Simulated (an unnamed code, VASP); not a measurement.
# One calculation of Zr3H, two programs

```
CELL_PARAMETERS angstrom
4.24238 0.00000 0.00000
0.00000 4.24238 0.00000
0.00000 0.00000 4.24238
ATOMIC_POSITIONS crystal
Zr 0.00000 0.50000 0.50000
Zr 0.50000 0.00000 0.50000
Zr 0.50000 0.50000 0.00000
H 0.00000 0.00000 0.00000
```

Alike in both runs: functional PBE; k mesh 12 × 12 × 12; occupations gaussian, width 0.1 eV; no spin polarisation.

The unnamed code relaxed the structure, and its values are those at the end. VASP's run is a single point on that final structure, the one shown.

|  | VASP | unnamed code |
| --- | --- | --- |
| version | VASP 6.6.1 | unnamed code |
| potentials or method | VASP PAW PBE potentials, release 64 (Zr_sv, H) | scalar-relativistic, plane waves, PAW |
| plane-wave cutoff (eV) | 520 | 420 |
| valence electrons in the cell | 37 | 37 |

|  | VASP | unnamed code | unnamed code less VASP |
| --- | --- | --- | --- |
| gap on the k mesh at the Fermi level (eV) | none | none | - |
| pressure (GPa) | 0.0 | 0.0 | -0.02 |

A gap of «none» marks a metal or a gap that the smearing closes. With one functional, cell and mesh, what is left measures potentials, basis and numerics.

Time and hardware:

- unnamed code: 15 s of wall time on 1 thread of an Intel Xeon 6975P-C (Granite Rapids), started by `dft run input.yaml --threads 1 --pin off --max-ram 2560MiB --backend cpu --events-out ev --progress --plain --runs-dir out`.

Each run was timed once on a host shared with other jobs, which can slow it. The unnamed code's time covers its whole relaxation, of 4 steps. The unnamed code was a development build. These times show the scale of the cost.
